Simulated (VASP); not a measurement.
Set up this calculation in VASP 6.6.1, as the native input.

| Property | Result |
| --- | --- |
| Task | relaxation of the atoms |
| Functional | PBE |
| Dispersion | D3(BJ) |
| Potentials or basis | VASP PAW PBE potentials, release 64 (C, O) |
| Cutoff | 520 eV |
| k mesh | 1 × 1 × 1 |
| Occupations | gaussian, width 0.005 eV |
| Spin | no spin polarisation |
| Dipole correction | no |
| Further INCAR settings | ALGO = Normal; EDIFF = 1e-06; ISYM = 0; IBRION = 2; EDIFFG = -0.01; NSW = 100 |

The structure of CO lies in POSCAR:

```
CO
1.0
   15.0000000000      0.0000000000      0.0000000000
    0.0000000000     15.5000000000      0.0000000000
    0.0000000000      0.0000000000     16.0000000000
C O
1 1
Direct
    0.5017982093      0.4990469909      0.4651708543
    0.4982017907      0.5009530091      0.5348291457
```

The input as run:

INCAR

```
PREC = Accurate
ENCUT = 520
EDIFF = 1E-6
ISMEAR = 0
SIGMA = 0.005
LREAL = False
LASPH = True
NELM = 60
ALGO = Normal
ISIF = 2
LWAVE = False
LCHARG = False
GGA = PE
IVDW = 12
IBRION = 2
NSW = 100
EDIFFG = -0.01
ISYM = 0
```

KPOINTS

```
Automatic mesh
0
Gamma
  1 1 1
```

Potentials or basis: VASP PAW PBE potentials, release 64 (C, O).

Launch:

```console
$ cat potpaw_PBE.64/C/POTCAR potpaw_PBE.64/O/POTCAR > POTCAR
$ mpirun -np 1 vasp_gam > vasp.out
```

It gave:

The energy gained by relaxing is 22.2 meV/atom. The ionic steps are 13 and the largest force after relaxing is 0.009 eV/Å. The gap between the frontier levels is 6.91 eV. The dispersion energy per atom is -0.006 eV.

Run time: 25 min on 1 thread of Oxide Virtual Turin-like Processor, with other jobs on the host, peak memory 2.1 GiB.
